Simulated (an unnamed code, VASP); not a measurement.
## Two plane-wave programs on CdS

INCAR

```
SYSTEM = CdS
PREC = Accurate ; ENCUT = 600
EDIFF = 1E-6 ; ISMEAR = -1
SIGMA = 0.05 ; LREAL = .FALSE.
LASPH = .TRUE. ; NELM = 80
ALGO = Normal ; ISIF = 3
LWAVE = .FALSE. ; LCHARG = .FALSE.
GGA = CA ; IBRION = 2
NSW = 100 ; EDIFFG = -0.002
```

File KPOINTS:

```
Automatic mesh
0
G
  8 8 6
  0 0 0
```

Contents of POSCAR:

```
CdS
1.0
    4.1500000000      0.0000000000      0.0000000000
   -2.0750000000      3.5940054257      0.0000000000
    0.0000000000      0.0000000000      6.7370000000
Cd S
2 2
Direct
    0.3333333333      0.6666666667      0.0000000000
    0.6666666667      0.3333333333      0.5000000000
    0.3333333333      0.6666666667      0.3750000000
    0.6666666667      0.3333333333      0.8750000000
```

Input for the unnamed code:

```yaml
crystal:
  lattice:
    - [4.15, 0.0, 0.0]
    - [-2.075, 3.5940054257, 0.0]
    - [0.0, 0.0, 6.737]
  atoms:
    - { symbol: Cd, position: [0.333333333333, 0.666666666667, 0.0] }
    - { symbol: Cd, position: [0.666666666667, 0.333333333333, 0.5] }
    - { symbol: S, position: [0.333333333333, 0.666666666667, 0.375] }
    - { symbol: S, position: [0.666666666667, 0.333333333333, 0.875] }
kpoints:
  mp_grid: { grid: [8, 8, 6] }
scf:
  occupations: { method: fermi_dirac, width: 0.05 }
hamiltonian:
  xc: lda
  pseudopotentials: { kind: paw }
relax:
  f_tol: 0.002
  max_steps: 80
  cell: {}
output:
  forces: true
  stress: true
```

Alike in both runs: task relaxation of cell and atoms; functional LDA; k mesh 8 × 8 × 6; occupations fermi-dirac, width 0.05 eV; no spin polarisation.

|  | VASP | unnamed code |
| --- | --- | --- |
| version | VASP 6.6.1 | unnamed code |
| potentials or method | VASP PAW LDA potentials, release 64 (Cd, S) | PAW with the unnamed code's default frozen-core files, scalar-relativistic |
| plane-wave cutoff (eV) | 600 | 420 |
| valence electrons in the cell | 36 | 52 |

VASP gave:

```
relaxed volume (Å³/atom)                                                      : 24.04
relaxed length of the cell vector where the two differ most in proportion (Å) : 6.658
```

Question: What did the unnamed code give for the same quantities?

Answer: Relaxed volume (Å³/atom): 23.85; relaxed length of the cell vector where the two differ most in proportion (Å): 6.638.

LDA's correlation is that of Perdew and Zunger in VASP and of Perdew and Wang (1992) in the unnamed code. VASP's potentials hold 36 valence electrons a cell and the unnamed code's 52, so a difference there can come from the potentials and not from the codes.

Cost of the runs:

- unnamed code: 35 s of wall time on 1 thread of an Arm Neoverse V2, started by `dft run input.yaml --threads 1 --pin off --max-ram 3072MiB --backend cpu --events-out ev --progress --plain --runs-dir out`.

Each run was timed once on a host shared with other jobs, which can slow it. The unnamed code's time covers its whole relaxation, of 5 steps. The unnamed code was a development build. These times show the scale of the cost.
